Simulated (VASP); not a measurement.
# ZrSn2S3 (I4/mmm) in VASP: a series of runs

ZrSn2S3 is run at these levels: PBE; tasks: single point.

Program: VASP 6.6.1. These are calculated values, not measurements. Logs are shortened: lines on timing, memory, paths and dates and some standing lists are left out, and cuts for length are marked.

## (1) The cell of the first run

Symmetry: I4/mmm, No. 139, tetragonal system. Conventional cell: a = 5.751 Å, b = 5.751 Å, c = 9.400 Å, α = 90.00°, β = 90.00°, γ = 90.00°. Within 3.2 Å of Zr (site symmetry 4/mmm) lie 2 S at 2.43 Å. Sn (site symmetry -4m2) has 8 S at 2.88 to 3.71 Å and 4 Zr at 3.71 Å within 3.8 Å. Within 3.0 Å of S (site symmetry 4mm) lie 1 S at 2.27 Å and 1 Zr at 2.43 Å and 4 Sn at 2.88 Å. S (site symmetry 4/mmm) has 2 S at 2.27 Å within 3.0 Å.

The cell was generated, and may not be a known phase.

## (2) Single point, PBE

INCAR

```
PREC = Accurate
ENCUT = 520
EDIFF = 1E-6
ISMEAR = 0
SIGMA = 0.1
LREAL = F
LASPH = T
NELM = 60
ALGO = Normal
ISIF = 2
LWAVE = F
LCHARG = T
GGA = PE
LELF = T
LVHAR = T
NBANDS = 38
```

KPOINTS

```
regular mesh
0
Gamma
  4 4 4
```

POSCAR

```
ZrSn2S3
1.0
   -2.8752601956      2.8752601956      4.7001912877
    2.8752601956     -2.8752601956      4.7001912877
    2.8752601956      2.8752601956     -4.7001912877
Zr Sn S
1 2 3
Direct
    0.5000000000      0.5000000000      0.0000000000
    0.7500000000      0.2500000000      0.5000000000
    0.2500000000      0.7500000000      0.5000000000
    0.2410916907      0.2410916907      0.0000000000
    0.7589083093      0.7589083093      0.0000000000
    0.0000000000      0.0000000000      0.0000000000
```

Potentials or basis: VASP PAW PBE potentials, release 64 (Zr_sv, Sn_d, S).

Started as:

```bash
cat potpaw_PBE.64/Zr_sv/POTCAR potpaw_PBE.64/Sn_d/POTCAR potpaw_PBE.64/S/POTCAR > POTCAR
mpirun -np 1 vasp_std > vasp.out
```

OUTCAR:

```text
PREC = Accurate
   ENCUT = 520
   EDIFF = 1E-6
   ISMEAR = 0
   LREAL = F
   LASPH = T
   NELM = 60
   ISIF = 2
   GGA = PE

 ion  position               nearest neighbor table
   1  0.500  0.500  0.000-   4 2.43   5 2.43   2 3.71   3 3.71   3 3.71   2 3.71   2 3.71   3 3.71
                             3 3.71   2 3.71
   2  0.750  0.250  0.500-   5 2.88   4 2.88   5 2.88   4 2.88   1 3.71   1 3.71   1 3.71   1 3.71

   3  0.250  0.750  0.500-   5 2.88   4 2.88   5 2.88   4 2.88   1 3.71   1 3.71   1 3.71   1 3.71

   4  0.241  0.241  0.000-   6 2.27   1 2.43   2 2.88   3 2.88   2 2.88   3 2.88
   5  0.759  0.759  0.000-   6 2.27   1 2.43   3 2.88   2 2.88   2 2.88   3 2.88
   6  0.000  0.000  0.000-   4 2.27   5 2.27

  LATTYP: Found a body centered tetragonal cell.
 ALAT       =     5.7505203912
 C/A-ratio  =     1.6347011985

  Lattice vectors:

 A1 = (  -2.8752601956,   2.8752601956,   4.7001912877)
 A2 = (   2.8752601956,  -2.8752601956,   4.7001912877)
 A3 = (   2.8752601956,   2.8752601956,  -4.7001912877)

Analysis of symmetry for initial positions (statically):
=====================================================================
 Subroutine PRICEL returns:
 Original cell was already a primitive cell.

 Routine SETGRP: Setting up the symmetry group for a
 body centered tetragonal supercell.

 Subroutine GETGRP returns: Found 16 space group operations
 (whereof 16 operations were pure point group operations)
 out of a pool of 16 trial point group operations.

The static configuration has the point symmetry D_4h.

Analysis of symmetry for dynamics (positions and initial velocities):
=====================================================================
 Subroutine PRICEL returns:
 Original cell was already a primitive cell.

 Routine SETGRP: Setting up the symmetry group for a
 body centered tetragonal supercell.

 Subroutine GETGRP returns: Found 16 space group operations
 (whereof 16 operations were pure point group operations)
 out of a pool of 16 trial point group operations.

The dynamic configuration has the point symmetry D_4h.

 Subroutine INISYM returns: Found 16 space group operations
 (whereof 16 operations are pure point group operations),
 and found     1 'primitive' translations

----------------------------------------------------------------------------------------
[... 89 lines left out ...]
   EDIFF  = 0.1E-05   stopping-criterion for ELM
   LREAL  =      F    real-space projection
   EDIFFG = 0.1E-04   stopping-criterion for IOM
   NSW    =      0    number of steps for IOM
   IBRION =     -1    ionic relax: 0-MD 1-quasi-New 2-CG
   NFREE  =      0    steps in history (QN), initial steepest desc. (CG)
   ISIF   =      2    stress and relaxation
   ISYM   =      2    0-nonsym 1-usesym 2-fastsym
   POTIM  = 0.5000    time-step for ionic-motion
   TEBEG  =    0.0;   TEEND  =   0.0 temperature during run
   PSTRESS=    0.0 pullay stress
   NELECT =      58.0000    total number of electrons
   NUPDOWN=      -1.0000    fix difference up-down
   EMIN   =  10.00;   EMAX   =-10.00  energy-range for DOS
   EFERMI =   0.00;   METHOD = LEGACY
   ISMEAR =     0;   SIGMA  =   0.10  broadening in eV -4-tet -1-fermi 0-gaus
   EFERMI_NEDOS =   21; number of points for ismear=-14 and -15
   IALGO  =     38    algorithm
   IMIX   =      4    mixing-type and parameters
     AMIX     =   0.40;   BMIX     =  1.00
     AMIX_MAG =   1.60;   BMIX_MAG =  1.00
  volume/ion in A,a.u.               =      25.90       174.81
  Fermi-wavevector in a.u.,A,eV,Ry     =   1.178621  2.227271 18.900503  1.389148
  Thomas-Fermi vector in A             =   2.314947
   LORBIT       =      0    0 simple, 1 ext, 2 COOP (PROOUT), +10 PAW based schemes
   GGA     = PE    functional components
   LHFCALC =     F    Hartree Fock is set to
   AEXX    =    0.0000 exact exchange contribution
   IVDW    =     0    specifies the selected vdW correction
   LEPSILON=     F    determine dielectric tensor
   LRPA    =     F    only Hartree local field effects (RPA)
 non-spin polarized calculation
 Gauss-broadening in eV      SIGMA  =   0.10
  energy-cutoff  :      520.00
  volume of cell :      155.43
 maximum number of plane-waves:      4217
 NGX is ok and might be reduce to    48

 number of electron      58.0000011 magnetization

 Free energy of the ion-electron system (eV)
  ---------------------------------------------------
  ext. energy  EPLUGINS =         0.00000000
  ---------------------------------------------------
  free energy    TOTEN  =       -27.21600900 eV

  energy without entropy =      -27.19296927  energy(sigma->0) =      -27.20448913

 E-fermi :   6.2294     XC(G=0):  -9.5583

 val. band max:        6.1990212932   @ k =   0.2500   0.0000  -0.0000
 cond. band min:       6.2906547142   @ k =   0.5000   0.2500   0.0000
 fundamental gap:      0.0916334210
 Fermi energy:         6.2294412032

 k-point     1 :       0.0000    0.0000    0.0000
  band No.  band energies     occupation
      1     -44.0946      2.00000
      2     -22.1663      2.00000
      3     -22.1124      2.00000
      4     -22.1124      2.00000
      5     -15.5888      2.00000
      6     -15.5611      2.00000
[... 522 lines left out ...]
     37       9.8272      0.00000
     38       9.8477      0.00000

------------------------ aborting loop because EDIFF is reached ----------------------------------------

  FORCE on cell =-STRESS in cart. coord.  units (eV):
  Direction    XX          YY          ZZ          XY          YZ          ZX
  --------------------------------------------------------------------------------------
  -------------------------------------------------------------------------------------
  Total       -0.0113518     -0.0113518     -0.0068705      0.0000000     -0.0000000      0.0000000
  in kB       -0.1170164     -0.1170164     -0.0708222      0.0000000     -0.0000000      0.0000000
  external PRESSURE =      -0.1016183 kB  Pullay stress =       0.0000000 kB

 VOLUME and BASIS-vectors are now :
 -----------------------------------------------------------------------------
  energy-cutoff  :      520.00
  volume of cell :      155.43
      direct lattice vectors                 reciprocal lattice vectors
    -2.875260196  2.875260196  4.700191288     0.000000000  0.173897305  0.106378649
     2.875260196 -2.875260196  4.700191288     0.173897305  0.000000000  0.106378649
     2.875260196  2.875260196 -4.700191288     0.173897305  0.173897305  0.000000000

 POSITION                                       TOTAL-FORCE (eV/Angst)
 -----------------------------------------------------------------------------------
      0.00000      0.00000      4.70019        -0.000000     -0.000000      0.000000
     -0.00000      2.87526      2.35010        -0.000000     -0.000000      0.000000
      2.87526     -0.00000      2.35010        -0.000000     -0.000000      0.000000
      0.00000      0.00000      2.26635         0.000000      0.000000     -0.000447
      0.00000      0.00000      7.13403         0.000000      0.000000      0.000447
      0.00000      0.00000      0.00000        -0.000000     -0.000000      0.000000
 -----------------------------------------------------------------------------------
    total drift:                                0.000000     -0.000000      0.000000

  FREE ENERGIE OF THE ION-ELECTRON SYSTEM (eV)
  ---------------------------------------------------
  free  energy   TOTEN  =       -27.2160090027 eV

  energy  without entropy=      -27.1929692671  energy(sigma->0) =      -27.20448913
```

Wall time 67 s (1 thread of Intel Xeon 6975P-C (Granite Rapids), shared host); peak memory 0.34 GiB.

What came out:

```yaml
Free_energy: -27.2160 eV
Pressure: 0.0 GPa
Band_gap_on_the_k_mesh: zero (bands 29 and 30 overlap by 0.50 eV)
```

Levels at points of the mesh, in eV from the Fermi level:
```csv
k point,band 27,band 28,band 29,band 30,band 31,band 32
"(0.00, 0.00, 0.00)",-2.29,-1.55,0.07,0.82,0.83,0.83
"(0.50, 0.00, 0.00)",-2.24,-0.48,-0.43,0.24,0.62,0.65
"(0.50, 0.50, 0.00)",-1.11,-0.98,-0.96,-0.23,0.09,0.16
"(0.50, 0.50, 0.50)",-1.99,-1.99,0.25,0.25,0.38,0.63
```

Caveat: spin-orbit coupling is left out, which moves the levels of the heavy elements.

## (3) Single point, PBE

This run uses another cell than the first one, of 48.25 Å³/atom.

INCAR

```
SYSTEM = ZrSn2S3
PREC     = Accurate       ! precision mode
ENCUT    = 520            ! plane-wave cutoff, eV
EDIFF    = 1E-6           ! SCF threshold, eV
ISMEAR   = 0              ! smearing method
SIGMA    = 0.1            ! smearing width, eV
LREAL    = .False.        ! projectors in reciprocal space
LASPH    = .True.         ! aspherical terms in the spheres
NELM     = 80             ! most SCF steps
ALGO     = Normal         ! electronic algorithm
ISIF     = 2              ! what is computed and relaxed
LWAVE    = .False.        ! write WAVECAR
LCHARG   = .True.         ! write CHGCAR
GGA      = PE             ! functional
LELF     = .True.         ! ELF
LVHAR    = .True.       
NBANDS   = 38             ! bands
```

KPOINTS

```
Automatic mesh
0
Gamma
  4 4 4
  0 0 0
```

POSCAR

```
ZrSn2S3
1.0
   -3.2145101700      3.2145101700      7.0042789800
    3.2145101700     -3.2145101700      7.0042789800
    3.2145101700      3.2145101700     -7.0042789800
Zr Sn S
1 2 3
Direct
    0.5000000000      0.5000000000      0.0000000000
    0.7500000000      0.2500000000      0.5000000000
    0.2500000000      0.7500000000      0.5000000000
    0.1884008200      0.1884008200      0.0000000000
    0.8115991800      0.8115991800      0.0000000000
    0.0000000000      0.0000000000      0.0000000000
```

Potentials or basis: VASP PAW PBE potentials, release 64 (Zr_sv, Sn_d, S).

Started as:

```bash
cat potpaw_PBE.64/Zr_sv/POTCAR potpaw_PBE.64/Sn_d/POTCAR potpaw_PBE.64/S/POTCAR > POTCAR
mpirun -np 1 vasp_std > vasp.out
```

It took 3.7 min on 1 thread of Intel Xeon 6975P-C (Granite Rapids), shared host; peak memory 0.64 GiB.

Results (log left out):

| Item | Value |
| --- | --- |
| Free energy | -19.9362 eV |
| Pressure | -7.3 GPa |
| Largest force | 0.007 eV/Å |
| Band gap on the k mesh | zero (bands 29 and 30 overlap by 0.14 eV) |

Forces in eV/Å, atoms in the order of the input:
```
Zr   0.000  0.000  0.000
Sn   0.000  0.000  0.000
Sn   0.000  0.000  0.000
S    0.000  0.000 -0.007
S    0.000  0.000  0.007
S    0.000  0.000  0.000
```

Stress tensor (GPa, compression positive):
```
-7.63  0.00  0.00
 0.00 -7.63  0.00
 0.00  0.00 -6.58
```

Levels at points of the mesh, in eV from the Fermi level:
| k point | band 25 | band 26 | band 27 | band 28 | band 29 | band 30 | band 31 | band 32 | band 33 | band 34 |
| --- | --- | --- | --- | --- | --- | --- | --- | --- | --- | --- |
| (0.00, 0.00, 0.00) | -1.04 | -0.60 | -0.60 | -0.26 | -0.26 | -0.12 | 0.16 | 0.16 | 0.25 | 0.38 |
| (0.50, 0.00, 0.00) | -1.16 | -0.80 | -0.58 | -0.26 | -0.07 | 0.12 | 0.15 | 0.44 | 0.49 | 0.49 |
| (0.50, 0.50, 0.00) | -0.75 | -0.44 | -0.19 | -0.13 | 0.00 | 0.08 | 0.15 | 0.16 | 0.21 | 0.41 |
| (0.50, 0.50, 0.50) | -1.88 | -0.75 | -0.75 | -0.48 | 0.03 | 0.07 | 0.07 | 0.26 | 0.40 | 0.84 |

Caveat: the cell stands under tension; spin-orbit coupling is left out, which moves the levels of the heavy elements.

The gap in the log of VASP goes by the Fermi energy; the results here count the filled bands.